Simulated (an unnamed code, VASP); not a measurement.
**One calculation of Na4N, two programs**

```
Na N
1.0
    -2.80006    2.80006    2.80006
     2.80006   -2.80006    2.80006
     2.80006    2.80006   -2.80006
Na N
4 1
Cartesian
  1.4000 1.4000 1.4000
  -1.4000 1.4000 1.4000
  1.4000 1.4000 -1.4000
  1.4000 -1.4000 1.4000
  0.0000 0.0000 0.0000
```

Change from the starting cell: species swapped into the Hg4Pt type (Im-3m, No. 229).

Alike in both runs: task relaxation of cell and atoms; functional PBE; k mesh 4 × 4 × 4; occupations gaussian, width 0.1 eV; no spin polarisation.

|  | VASP | unnamed code |
| --- | --- | --- |
| version | VASP 6.6.1 | unnamed code |
| potentials or method | VASP PAW PBE potentials, release 64 (Na_pv, N), cutoff 600 eV | scalar-relativistic, plane waves, PAW |
| valence electrons in the cell | 33 | 41 |

VASP gave:

- gap on the k mesh at the Fermi level, each at its own relaxed structure (eV): none
- relaxed volume (Å³/atom): 22.08
- relaxed cell length with the largest relative difference (Å): 5.234

**Question.** Estimate the unnamed code's values.

**Answer.** gap on the k mesh at the Fermi level, each at its own relaxed structure (eV): none; relaxed volume (Å³/atom): 22.01; relaxed cell length with the largest relative difference (Å): 5.229.

A gap of «none» marks a metal or a gap that the smearing closes. VASP's potentials hold 33 valence electrons a cell and the unnamed code's 41, so a difference there can come from the potentials and not from the codes.

The k mesh is coarse, so the values compare programs but aren't converged. Noted on VASP's run: the volume moved by over 15 %.

Time and hardware:

- unnamed code: 8.5 s of wall time on 1 thread of an AMD EPYC 7R43 (Zen 3), started by `dft run input.yaml --threads 1 --pin off --max-ram 2048MiB --backend cpu --events-out ev --progress --plain --runs-dir out`.

Each time is that of a single run on a host shared with other jobs, which can slow it. The unnamed code's time covers its whole relaxation, of 7 steps. The unnamed code was a development build. These times show the scale of the cost.
